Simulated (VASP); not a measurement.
Here is a VASP 6.6.1 calculation.

Contents of INCAR:

```
PREC = Accurate
ENCUT = 520
EDIFF = 1E-6
ISMEAR = -1
SIGMA = 0.1
LREAL = F
LASPH = T
NELM = 150
ALGO = Normal
ISIF = 2
LWAVE = F
LCHARG = F
ISPIN = 2
MAGMOM = 1 1
LORBIT = 11
GGA = PE
IBRION = 2
NSW = 80
EDIFFG = -0.01
```

The input KPOINTS:

```
Automatic mesh
0
Gamma
  1 1 1
```

Contents of POSCAR:

```
Si
1.0
   10.0000000000      0.0000000000      0.0000000000
    0.0000000000     10.3000000000      0.0000000000
    0.0000000000      0.0000000000     10.7000000000
Si
2
Direct
    0.5000000000      0.5000000000      0.3878500000
    0.5000000000      0.5000000000      0.6121500000
```

Potentials or basis: VASP PAW PBE potentials, release 64 (Si).

Command:

```sh
$ cat potpaw_PBE.64/Si/POTCAR > POTCAR
$ mpirun -np 1 vasp_gam > vasp.out
```

**Question.** Predict the gap between the frontier levels.

**Answer.** 0.32 eV.

**Question.** What does it give for the net moment?

**Answer.** 1.99 μB per cell.

**Question.** Predict the site moments.

**Answer.** Si +0.28 μB.

Final structure:
```xyz
2
Lattice="10.0000 0.0000 0.0000 0.0000 10.3000 0.0000 0.0000 0.0000 10.7000" Properties=species:S:1:pos:R:3 pbc="T T T"
Si    5.0000    5.1500    4.2216
Si    5.0000    5.1500    6.4784
```

Caveat: semilocal functionals underestimate gaps, and a narrow one can read as zero.

Cost: a run of the PBE relaxation behind this (2 atoms in its input) took 3.8 min of wall time on one MPI rank of Intel Xeon 6975P-C (Granite Rapids). The host was shared with other jobs.
